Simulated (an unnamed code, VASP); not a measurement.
One calculation of TiO2, two programs

Contents of INCAR:

```
SYSTEM = TiO2
  ALGO = Normal
  EDIFF = 1E-7
  EDIFFG = -0.01
  ENCUT = 600
  GGA = PE
  GGA_COMPAT = .False.
  IBRION = 2
  ISIF = 3
  ISMEAR = -1
  LASPH = .True.
  LCHARG = .False.
  LDAU = .True.
  LDAUJ = 0 0
  LDAUL = 2 -1
  LDAUPRINT = 1
  LDAUTYPE = 2
  LDAUU = 3 0
  LMAXMIX = 4
  LREAL = .False.
  LWAVE = .False.
  NELM = 200
  NELMIN = 4
  NSW = 60
  PREC = Accurate
  SIGMA = 0.05
```

File KPOINTS:

```
k-points
0
Gamma
  6 6 9
  0 0 0
```

POSCAR

```
TiO2
1.0
    4.5998373239      0.0000000000      0.0000000000
    0.0000000000      4.5998373239      0.0000000000
    0.0000000000      0.0000000000      2.9592135600
Ti O
2 4
Direct
    0.0000000000      0.0000000000      0.5000000000
    0.5000000000      0.5000000000      0.0000000000
    0.3043213200      0.3043213200      0.5000000000
    0.1956786800      0.8043213200      0.0000000000
    0.8043213200      0.1956786800      0.0000000000
    0.6956786800      0.6956786800      0.5000000000
```

File input.yaml:

```yaml
crystal:
  lattice:
    - [4.5998373239, 0.0, 0.0]
    - [0.0, 4.5998373239, 0.0]
    - [0.0, 0.0, 2.95921356]
  atoms:
    - { symbol: Ti, position: [0.0, 0.0, 0.5] }
    - { symbol: Ti, position: [0.5, 0.5, 0.0] }
    - { symbol: O, position: [0.30432132, 0.30432132, 0.5] }
    - { symbol: O, position: [0.19567868, 0.80432132, 0.0] }
    - { symbol: O, position: [0.80432132, 0.19567868, 0.0] }
    - { symbol: O, position: [0.69567868, 0.69567868, 0.5] }
hamiltonian:
  xc: pbe
  pseudopotentials: { kind: paw }
  hubbard: { sites: [{ species: Ti, l: d, u_eff: 3.0 }] }
kpoints:
  mp_grid: { grid: [6, 6, 9] }
scf:
  occupations: { method: fermi_dirac, width: 0.05 }
output:
  forces: true
  stress: true
  write_density: true
  write_potential: true
  elf: true
  volumetric_format: npy
relax:
  f_tol: 0.01
  max_steps: 40
  cell: { stress_tol: 0.05 }
```

Alike in both runs: task relaxation of cell and atoms; functional PBE; k mesh 6 × 6 × 9; occupations fermi-dirac, width 0.05 eV; no spin polarisation; Hubbard terms Ti d U = 3.0 eV.

|  | VASP | unnamed code |
| --- | --- | --- |
| version | VASP 6.6.1 | unnamed code |
| potentials or method | VASP PAW PBE potentials, release 64 (Ti_sv, O) | unnamed-code PAW |
| plane-wave cutoff (eV) | 600 | 420 |
| valence electrons in the cell | 48 | 48 |

```tsv
	VASP	unnamed code	unnamed code less VASP
gap on the k mesh at the Fermi level, each at its own relaxed structure (eV)	2.13	2.16	+0.021
relaxed volume (Å³/atom)	10.89	10.75	-0.137
relaxed length of the cell vector where the two differ most in proportion (Å)	4.661	4.641	-0.0201
```

The programs project onto different local orbitals, so the same U acts differently, and such runs can settle in different states.

Noted on the unnamed code's run: odd divisions of the mesh miss points on the zone boundary, where band edges often lie, so the gap on the mesh can be too wide; the plane-wave basis is chosen anew once the cell has moved, so the energies of steps on either side of that aren't comparable.

Cost of the runs:

- unnamed code: 64 s of wall time on 2 threads of an Intel Xeon at 2.5 GHz (Skylake/Cascade Lake), started by `dft run input.yaml --threads 2 --pin off --max-ram 5120MiB --backend cpu --events-out ev --progress --plain --runs-dir out`.

Each run was timed once on a host shared with other jobs, which can slow it. The unnamed code's time covers its whole relaxation, of 8 steps. The unnamed code was a development build.
